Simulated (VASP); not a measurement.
Set up this calculation in VASP 6.6.1, as the native input.

| Property | Result |
| --- | --- |
| Task | single point |
| Functional | PBE |
| Potentials or basis | VASP PAW PBE potentials, release 64 (Si, Cu) |
| Cutoff | 520 eV |
| k mesh | 2 × 2 × 2 |
| Occupations | gaussian, width 0.02 eV |
| Spin | collinear spin |
| Starting moments | [0.0, 0.0, 0.0, 0.0, 0.0, 0.0, 0.0, 0.0, 0.0, 0.0, 0.0, 0.0, 0.0, 0.0, 0.0, 0.0, 1.0] μB |
| Dipole correction | no |
| Further INCAR settings | LREAL = Auto; ALGO = Normal; EDIFF = 1e-07; NBANDS = 56 |

The structure of CuSi16 (a cell with a defect) lies in POSCAR:

```
CuSi16
1.0
    0.0000000000      5.4300000000      5.4300000000
    5.4300000000      0.0000000000      5.4300000000
    5.4300000000      5.4300000000      0.0000000000
Si Cu
16 1
Direct
    0.0074262640      0.0069871062     -0.0178649166
    0.1265447013      0.1261092326      0.1161216226
   -0.0096959980     -0.0101347290      0.4894134826
    0.1140566976      0.1136242356      0.6131803806
    0.0087046736      0.4989985404     -0.0014397054
    0.1426154586      0.6181529853      0.1177082177
    0.0074268556      0.4825803413      0.5065450573
    0.1265399920      0.6165734026      0.6256679827
    0.4994352388      0.0082615412     -0.0014326440
    0.6185904085      0.1421790272      0.1177070248
    0.4830127348      0.0069950290      0.5065522300
    0.6170125566      0.1261074494      0.6256709157
    0.5117189067      0.5112841759      0.0108509203
    0.6354724547      0.6350285972      0.1345879221
    0.4994346595      0.4990050474      0.5078211110
    0.6185825983      0.6181439016      0.6417455216
    0.8135772974      0.8131417161      0.3127012470
```

These files were run (other wordings do the same):

INCAR

```
PREC     = Accurate       # precision mode
ENCUT    = 520            # plane-wave cutoff, eV
EDIFF    = 1E-7           # SCF threshold, eV
ISMEAR   = 0              # smearing method
SIGMA    = 0.02           # smearing width, eV
LREAL    = Auto         
LASPH    = True           # aspherical terms in the spheres
NELM     = 150            # most SCF steps
ALGO     = Normal         # electronic algorithm
ISIF     = 2              # what is computed and relaxed
LWAVE    = False          # write WAVECAR
LCHARG   = False          # write CHGCAR
ISPIN    = 2              # spin polarisation
MAGMOM   = 0 0 0 0 0 0 0 0 0 0 0 0 0 0 0 0 1 # initial moments
LORBIT   = 11             # projections on sites
LMAXMIX  = 4              # l up to which the mixer works
GGA      = PE             # functional
NBANDS   = 56             # bands
```

KPOINTS

```
regular mesh
0
Gamma
  2 2 2
```

Potentials or basis: VASP PAW PBE potentials, release 64 (Si, Cu).

Launch:

```sh
$ cat potpaw_PBE.64/Si/POTCAR potpaw_PBE.64/Cu/POTCAR > POTCAR
$ mpirun -np 1 vasp_std > vasp.out
```

It gave:

```yaml
Pressure: 4.3 GPa
Largest_force: 0.044 eV/Å
Net_moment: -0.16 μB per cell
Valence_electrons_inside_the_program's_atomic_spheres: Si 1.69, 1.70 (each value once); Cu 10.19
```

Caveat: the k points lie up to 0.50 Å⁻¹ apart.

Wall time 25 min on 1 thread of AMD EPYC 7R43 64-Core Processor (Zen 3), with other jobs on the host, peak memory 0.65 GiB.
